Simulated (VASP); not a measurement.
# CaO (Fm-3m) in VASP: notebook

Runs on CaO. Level: PBE. Tasks: single point.

All numbers are computed with VASP 6.6.1; they aren't measurements. Logs are shortened: lines on timing, memory, paths and dates and some standing lists are left out, and cuts for length are marked.

**1. The cell of the first run**

It takes space group Fm-3m (No. 225, cubic). The conventional cell has a = 4.421 Å, b = 4.421 Å, c = 4.421 Å, α = 90.00°, β = 90.00°, γ = 90.00°. Ca (site symmetry m-3m) has 6 O at 2.21 Å within 2.9 Å. Within 2.9 Å of O (site symmetry m-3m) lie 6 Ca at 2.21 Å.

**2. Single point, PBE**

Contents of INCAR:

```
PREC = Accurate
ENCUT = 600
EDIFF = 1E-6
ISMEAR = 0
SIGMA = 0.02
LREAL = False
LASPH = True
NELM = 120
ALGO = Normal
ISIF = 2
LWAVE = False
LCHARG = False
GGA = PE
NBANDS = 15
GGA_COMPAT = False
```

Contents of KPOINTS:

```
regular mesh
0
Gamma
  14 14 14
```

Contents of POSCAR:

```
CaO
1.0
    0.0000000000      2.2105466635      2.2105466635
    2.2105466635      0.0000000000      2.2105466635
    2.2105466635      2.2105466635      0.0000000000
Ca O
1 1
Direct
    0.0000000000      0.0000000000      0.0000000000
    0.5000000000      0.5000000000      0.5000000000
```

Potentials or basis: VASP PAW PBE potentials, release 64 (Ca_sv, O).

Command:

```bash
cat potpaw_PBE.64/Ca_sv/POTCAR potpaw_PBE.64/O/POTCAR > POTCAR
mpirun -np 1 vasp_std > vasp.out
```

OUTCAR:

```text
PREC = Accurate
   ENCUT = 600
   EDIFF = 1E-6
   ISMEAR = 0
   LREAL = False
   LASPH = True
   NELM = 120
   ISIF = 2
   GGA = PE

 ion  position               nearest neighbor table
   1  0.000  0.000  0.000-   2 2.21   2 2.21   2 2.21   2 2.21   2 2.21   2 2.21
   2  0.500  0.500  0.500-   1 2.21   1 2.21   1 2.21   1 2.21   1 2.21   1 2.21

  LATTYP: Found a face centered cubic cell.
 ALAT       =     4.4210933270

  Lattice vectors:

 A1 = (   0.0000000000,   2.2105466635,   2.2105466635)
 A2 = (   2.2105466635,   0.0000000000,   2.2105466635)
 A3 = (   2.2105466635,   2.2105466635,   0.0000000000)

Analysis of symmetry for initial positions (statically):
=====================================================================
 Subroutine PRICEL returns:
 Original cell was already a primitive cell.

 Routine SETGRP: Setting up the symmetry group for a
 face centered cubic supercell.

 Subroutine GETGRP returns: Found 48 space group operations
 (whereof 48 operations were pure point group operations)
 out of a pool of 48 trial point group operations.

The static configuration has the point symmetry O_h .

Analysis of symmetry for dynamics (positions and initial velocities):
=====================================================================
 Subroutine PRICEL returns:
 Original cell was already a primitive cell.

 Routine SETGRP: Setting up the symmetry group for a
 face centered cubic supercell.

 Subroutine GETGRP returns: Found 48 space group operations
 (whereof 48 operations were pure point group operations)
 out of a pool of 48 trial point group operations.

The dynamic configuration has the point symmetry O_h .

 Subroutine INISYM returns: Found 48 space group operations
 (whereof 48 operations are pure point group operations),
 and found     1 'primitive' translations

----------------------------------------------------------------------------------------

                                     Primitive cell

  volume of cell :      21.6037

  direct lattice vectors                    reciprocal lattice vectors
     0.000000000  2.210546664  2.210546664    -0.226188394  0.226188394  0.226188394
     2.210546664  0.000000000  2.210546664     0.226188394 -0.226188394  0.226188394
     2.210546664  2.210546664  0.000000000     0.226188394  0.226188394 -0.226188394

  length of vectors
     3.126185072  3.126185072  3.126185072     0.391769791  0.391769791  0.391769791

  position of ions in fractional coordinates (direct lattice)
     0.000000000  0.000000000  0.000000000
     0.500000000  0.500000000  0.500000000

  ion indices of the primitive-cell ions
[... 88 lines left out ...]
   EMIN   =  10.00;   EMAX   =-10.00  energy-range for DOS
   EFERMI =   0.00;   METHOD = LEGACY
   ISMEAR =     0;   SIGMA  =   0.02  broadening in eV -4-tet -1-fermi 0-gaus
   EFERMI_NEDOS =   21; number of points for ismear=-14 and -15
   IALGO  =     38    algorithm
   IMIX   =      4    mixing-type and parameters
     AMIX     =   0.40;   BMIX     =  1.00
     AMIX_MAG =   1.60;   BMIX_MAG =  1.00
  volume/ion in A,a.u.               =      10.80        72.89
  Fermi-wavevector in a.u.,A,eV,Ry     =   1.481171  2.799007 29.849372  2.193867
  Thomas-Fermi vector in A             =   2.595114
   LORBIT       =      0    0 simple, 1 ext, 2 COOP (PROOUT), +10 PAW based schemes
   GGA     = PE    functional components
   LHFCALC =     F    Hartree Fock is set to
   AEXX    =    0.0000 exact exchange contribution
   IVDW    =     0    specifies the selected vdW correction
   LEPSILON=     F    determine dielectric tensor
   LRPA    =     F    only Hartree local field effects (RPA)
 non-spin polarized calculation
 Gauss-broadening in eV      SIGMA  =   0.02
  energy-cutoff  :      600.00
  volume of cell :       21.60
 maximum number of plane-waves:       736
 NGX is ok and might be reduce to    28

 number of electron      15.9999999 magnetization

 Free energy of the ion-electron system (eV)
  ---------------------------------------------------
  ext. energy  EPLUGINS =         0.00000000
  ---------------------------------------------------
  free energy    TOTEN  =       -11.94890007 eV

  energy without entropy =      -11.94890007  energy(sigma->0) =      -11.94890007

 E-fermi :   4.2479     XC(G=0): -11.7644

 val. band max:        3.9986897229   @ k =   0.0000   0.0000   0.0000
 cond. band min:       7.3814751960   @ k =   0.5000   0.5000   0.0000
 fundamental gap:      3.3827854731
 Fermi energy:         4.2479293122

 k-point     1 :       0.0000    0.0000    0.0000
  band No.  band energies     occupation
      1     -32.7906      2.00000
      2     -13.2389      2.00000
      3     -13.2389      2.00000
      4     -13.2389      2.00000
      5     -12.0187      2.00000
      6       3.9987      2.00000
      7       3.9987      2.00000
      8       3.9987      2.00000
      9      10.7305      0.00000
     10      10.7305      0.00000
     11      10.7305      0.00000
     12      11.0692      0.00000
     13      12.7275      0.00000
     14      12.7275      0.00000
[... 401 lines left out ...]
      2     -14.8817      2.00000
      3     -13.4151      2.00000
      4     -13.3851      2.00000
      5     -10.4547      2.00000
      6       1.8907      2.00000
      7       3.2201      2.00000
      8       3.3876      2.00000
      9       9.6955      0.00000
     10      12.6889      0.00000
     11      12.8766      0.00000
     12      13.0839      0.00000
     13      13.8903      0.00000
     14      15.8565      0.00000
     15      23.2244      0.00000

 [... further k-points ...]

------------------------ aborting loop because EDIFF is reached ----------------------------------------

  FORCE on cell =-STRESS in cart. coord.  units (eV):
  Direction    XX          YY          ZZ          XY          YZ          ZX
  --------------------------------------------------------------------------------------
  -------------------------------------------------------------------------------------
  Total        6.9536263      6.9536263      6.9536263     -0.0000000      0.0000000     -0.0000000
  in kB      515.6949394    515.6949394    515.6949394     -0.0000000      0.0000000     -0.0000000
  external PRESSURE =     515.6949394 kB  Pullay stress =       0.0000000 kB

 VOLUME and BASIS-vectors are now :
 -----------------------------------------------------------------------------
  energy-cutoff  :      600.00
  volume of cell :       21.60
      direct lattice vectors                 reciprocal lattice vectors
     0.000000000  2.210546664  2.210546664    -0.226188394  0.226188394  0.226188394
     2.210546664  0.000000000  2.210546664     0.226188394 -0.226188394  0.226188394
     2.210546664  2.210546664  0.000000000     0.226188394  0.226188394 -0.226188394

 POSITION                                       TOTAL-FORCE (eV/Angst)
 -----------------------------------------------------------------------------------
      0.00000      0.00000      0.00000        -0.000000      0.000000     -0.000000
      2.21055      2.21055      2.21055         0.000000     -0.000000      0.000000
 -----------------------------------------------------------------------------------
    total drift:                                0.000000      0.000000      0.000000

  FREE ENERGIE OF THE ION-ELECTRON SYSTEM (eV)
  ---------------------------------------------------
  free  energy   TOTEN  =       -11.9489000710 eV

  energy  without entropy=      -11.9489000710  energy(sigma->0) =      -11.94890007
```

stdout:

```text
POSCAR found type information on POSCAR CaO
 POSCAR found :  2 types and       2 ions
 scaLAPACK will be used
 LDA part: xc-table for (Slater+PW92), standard interpolation
 POSCAR, INCAR and KPOINTS ok, starting setup
 FFT: planning ... GRIDC
 FFT: planning ... GRID_SOFT
 FFT: planning ... GRID
 WAVECAR not read
 entering main loop
```

Run time: 36 s. Hardware: 1 thread of Intel Xeon 8481C, shared host; peak memory 0.19 GiB.

What came out:

| Quantity | Value |
| --- | --- |
| Free energy | -11.9489 eV |
| Pressure | 51.6 GPa |
| Band gap on the k mesh | 3.38 eV (least direct gap 3.63 eV) |

Caveat: the cell stands under pressure. A k mesh can miss the band edges.

**3. Single point, PBE**

Contents of INCAR:

```
  PREC = Accurate
  ENCUT = 600
  EDIFF = 1E-6
  ISMEAR = 0
  SIGMA = 0.02
  LREAL = F
  LASPH = T
  NELM = 120
  ALGO = Normal
  ISIF = 2
  LWAVE = F
  LCHARG = T
  GGA = PE
  LELF = T
  LVHAR = T
  NBANDS = 15
  GGA_COMPAT = F
```

Contents of KPOINTS:

```
Automatic mesh
0
Gamma
  10 10 10
```

POSCAR is that of step 2.

Potentials or basis: VASP PAW PBE potentials, release 64 (Ca_sv, O).

Command:

```bash
cat potpaw_PBE.64/Ca_sv/POTCAR potpaw_PBE.64/O/POTCAR > POTCAR
mpirun -np 1 vasp_std > vasp.out
```

It took 16 s on 1 thread of Intel Xeon (Emerald Rapids), shared host; peak memory 0.17 GiB.

Results (log left out):

```yaml
Free_energy: -11.9489 eV
Pressure: 51.6 GPa
Band_gap_on_the_k_mesh: 3.38 eV (least direct gap 3.63 eV)
```

Levels at points of the mesh, in eV from the valence-band top:
| k point | band 4 | band 5 | band 6 | band 7 | band 8 | band 9 | band 10 | band 11 | band 12 | band 13 |
| --- | --- | --- | --- | --- | --- | --- | --- | --- | --- | --- |
| (0.00, 0.00, 0.00) | -17.24 | -16.02 | 0.00 | 0.00 | 0.00 | 6.73 | 6.73 | 6.73 | 7.07 | 8.73 |
| (0.50, 0.00, 0.00) | -17.33 | -13.43 | -3.29 | -1.82 | -1.82 | 8.25 | 9.73 | 9.73 | 10.59 | 12.66 |
| (0.50, 0.50, 0.00) | -17.75 | -15.91 | -0.99 | -0.25 | -0.25 | 3.38 | 10.08 | 10.33 | 11.28 | 11.28 |

Caveat: the cell stands under pressure. A k mesh can miss the band edges.

**4. Single point, PBE**

This run uses another cell than the first one, of 10.03 Å³/atom.

Contents of INCAR:

```
PREC = Accurate
ENCUT = 600
EDIFF = 1E-6
ISMEAR = 0
SIGMA = 0.02
LREAL = False
LASPH = True
NELM = 120
ALGO = Normal
ISIF = 2
LWAVE = False
LCHARG = False
GGA = PE
NBANDS = 15
GGA_COMPAT = False
```

Contents of KPOINTS:

```
regular mesh
0
Gamma
  14 14 14
```

Contents of POSCAR:

```
CaO
1.0
    0.0000000000      2.1568578330      2.1568578330
    2.1568578330      0.0000000000      2.1568578330
    2.1568578330      2.1568578330      0.0000000000
Ca O
1 1
Direct
    0.0000000000      0.0000000000      0.0000000000
    0.5000000000      0.5000000000      0.5000000000
```

Command:

```bash
cat potpaw_PBE.64/Ca_sv/POTCAR potpaw_PBE.64/O/POTCAR > POTCAR
mpirun -np 1 vasp_std > vasp.out
```

Wall time 19 s (1 thread of Intel Xeon (Emerald Rapids), shared host); peak memory 0.17 GiB.

Results (log left out):

```yaml
Free_energy: -11.3347 eV
Pressure: 77.1 GPa
Band_gap_on_the_k_mesh: 3.23 eV (least direct gap 3.40 eV)
```

Levels at points of the mesh, in eV from the valence-band top:
| k point | band 6 | band 7 | band 8 | band 9 | band 10 | band 11 |
| --- | --- | --- | --- | --- | --- | --- |
| (0.00, 0.00, 0.00) | 0.00 | 0.00 | 0.00 | 6.83 | 6.83 | 6.83 |
| (0.50, 0.00, 0.00) | -3.50 | -2.06 | -2.06 | 8.60 | 10.14 | 10.14 |
| (0.50, 0.50, 0.00) | -0.80 | -0.17 | -0.17 | 3.23 | 10.74 | 10.76 |

Caveat: the cell stands under pressure.

**5. Summary**

| cell | k mesh | gap on the mesh (eV) | pressure (GPa) |
| --- | --- | --- | --- |
| a = 3.126 Å, angles 60.0°, 2 atoms | 14 × 14 × 14 | 3.38 | 51.6 |
| a = 3.126 Å, angles 60.0°, 2 atoms | 10 × 10 × 10 | 3.38 | 51.6 |
| a = 3.050 Å, angles 60.0°, 2 atoms | 14 × 14 × 14 | 3.23 | 77.1 |

Alike in all rows: task single point; level PBE; potentials or basis VASP PAW PBE potentials, release 64 (Ca_sv, O); no spin polarisation; cutoff (eV) 600; smearing gaussian 0.02 eV.

Caveats: the cell stands under pressure.

Absolute energies hang on the potentials; compare differences alone.
